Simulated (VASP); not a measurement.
Here is a VASP 6.6.1 calculation.

File INCAR:

```
PREC = Accurate ; ENCUT = 600
EDIFF = 1E-6 ; ISMEAR = 0
SIGMA = 0.2 ; LREAL = False
LASPH = True ; NELM = 120
ALGO = Normal ; ISIF = 2
LWAVE = False ; LCHARG = False
GGA = PE ; NBANDS = 29
GGA_COMPAT = False
```

Contents of KPOINTS:

```
regular mesh
0
Gamma
  4 4 4
```

POSCAR

```
Hf2C5
1.0
    0.0000000000      3.5488597534      3.6220480220
    3.2811971134      0.0000000000      3.6220480220
    3.2811971134      3.5488597534      0.0000000000
Hf C
2 5
Direct
    0.0343854213      0.0343854213      0.4656145787
    0.4656145787      0.4656145787      0.0343854213
    0.6741766057      0.9339591395      0.1732026060
    0.1732026060      0.2186616487      0.6741766057
    0.2186616487      0.1732026060      0.9339591395
    0.9339591395      0.6741766057      0.2186616487
    0.5000000000      0.5000000000      0.5000000000
```

Potentials or basis: VASP PAW PBE potentials, release 64 (Hf_pv, C).

Command:

```bash
$ cat potpaw_PBE.64/Hf_pv/POTCAR potpaw_PBE.64/C/POTCAR > POTCAR
$ mpirun -np 1 vasp_std > vasp.out
```

Question: Estimate the largest force.

Answer: 0.051 eV/Å.

Question: Estimate the pressure.

Answer: -1.1 GPa.

Question: What does it give for the band gap on the k mesh?

Answer: Zero (bands 20 and 21 overlap by 0.76 eV).

Forces on the atoms (eV/Å):
```
Hf   0.000  0.000  0.044
Hf   0.000  0.000 -0.044
C    0.041 -0.026  0.018
C   -0.041 -0.026 -0.018
C    0.041  0.026 -0.018
C   -0.041  0.026  0.018
C    0.000  0.000  0.000
```

Caveat: the k points lie up to 0.39 Å⁻¹ apart, too coarse for converged energies and pressures of a metal; spin-orbit coupling is left out, which moves the levels of the heavy elements.

The PBE single point behind this (7 atoms in its input) took 86 s on one MPI rank of Intel Xeon 8481C. The host was shared with other jobs.
